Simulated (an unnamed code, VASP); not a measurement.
# One calculation of Cd3HgTe4, two programs

File POSCAR:

```
Cd3HgTe4
1.0
   -3.3130741782      3.3130741782      6.6269859383
    3.3130741782     -3.3130741782      6.6269859383
    3.3130741782      3.3130741782     -6.6269859383
Cd Te Hg
3 4 1
Direct
    0.7500000000      0.2500000000      0.5000000000
    0.5000000000      0.5000000000      0.0000000000
    0.2500000000      0.7500000000      0.5000000000
    0.1252970005      0.6240322503      0.0000000000
    0.8747029995      0.8747029995      0.4987352498
    0.6240322503      0.1252970005      0.0000000000
    0.3759677497      0.3759677497      0.5012647502
    0.0000000000      0.0000000000      0.0000000000
```

Contents of INCAR.step1:

```
SYSTEM = Cd3HgTe4
ALGO = Normal
EDIFF = 1E-4
ENCUT = 520
GGA = PE
ISMEAR = 0
LASPH = .TRUE.
LCHARG = .FALSE.
LREAL = .FALSE.
LWAVE = .TRUE.
NBANDS = 46
NELM = 100
PREC = Accurate
SIGMA = 0.01
```

Contents of INCAR.step2:

```
SYSTEM = Cd3HgTe4
ALGO = Normal
EDIFF = 1E-6
ENCUT = 520
ISIF = 2
ISMEAR = 0
ISTART = 1
LASPH = .TRUE.
LCHARG = .FALSE.
LMIXTAU = .TRUE.
LREAL = .FALSE.
LWAVE = .FALSE.
METAGGA = R2SCAN
NBANDS = 46
NELM = 100
PREC = Accurate
SIGMA = 0.01
```

The input KPOINTS:

```
k-points
0
G
  4 4 4
  0 0 0
```

Input for the unnamed code:

```yaml
crystal:
  lattice:
    - [-3.3130741782, 3.3130741782, 6.6269859383]
    - [3.3130741782, -3.3130741782, 6.6269859383]
    - [3.3130741782, 3.3130741782, -6.6269859383]
  atoms:
    - { symbol: Cd, position: [0.75, 0.25, 0.5] }
    - { symbol: Te, position: [0.1252970005, 0.6240322503, 0.0] }
    - { symbol: Cd, position: [0.5, 0.5, 0.0] }
    - { symbol: Te, position: [0.8747029995, 0.8747029995, 0.4987352498] }
    - { symbol: Cd, position: [0.25, 0.75, 0.5] }
    - { symbol: Te, position: [0.6240322503, 0.1252970005, 0.0] }
    - { symbol: Hg, position: [0.0, 0.0, 0.0] }
    - { symbol: Te, position: [0.3759677497, 0.3759677497, 0.5012647502] }
kpoints:
  mp_grid: { grid: [4, 4, 4] }
hamiltonian:
  xc: r2scan
scf:
  occupations: { method: fixed }
  n_extra_bands: 6
output:
  forces: true
  stress: true
  eigenvalues: true
```

Alike in both runs: task single point; functional r2SCAN; k mesh 4 × 4 × 4; no spin polarisation.

|  | VASP | unnamed code |
| --- | --- | --- |
| version | VASP 6.6.1 | unnamed code |
| potentials or method | VASP PAW PBE potentials, release 64 (Cd, Te, Hg) | plane waves, PAW |
| plane-wave cutoff (eV) | 520 | 500 |
| occupations | gaussian, width 0.01 eV | fixed |
| valence electrons in the cell | 72 | 144 |

The unnamed code gave:

```
gap on the k mesh at the Fermi level (eV) : 0.63
pressure (GPa)                            : -1.1
```

Problem. Which values does VASP return?

Solution. gap on the k mesh at the Fermi level (eV): 0.62; pressure (GPa): -1.0.

VASP's potentials were made for PBE, not for r2SCAN. VASP's potentials hold 72 valence electrons a cell and the unnamed code's 144, so a difference there can come from the potentials and not from the codes.

Neither program's run includes spin-orbit coupling.

Time and hardware:

- unnamed code: 34 s of wall time on 2 threads of an Arm Neoverse V1, started by `dft run input.yaml --threads 2 --pin off --max-ram 3686MiB --backend cpu --events-out ev --progress --plain --runs-dir out`.

Each run was timed once on a host shared with other jobs, which can slow it. A time includes anything else that the run computed. The unnamed code was a development build. These times show the scale of the cost.
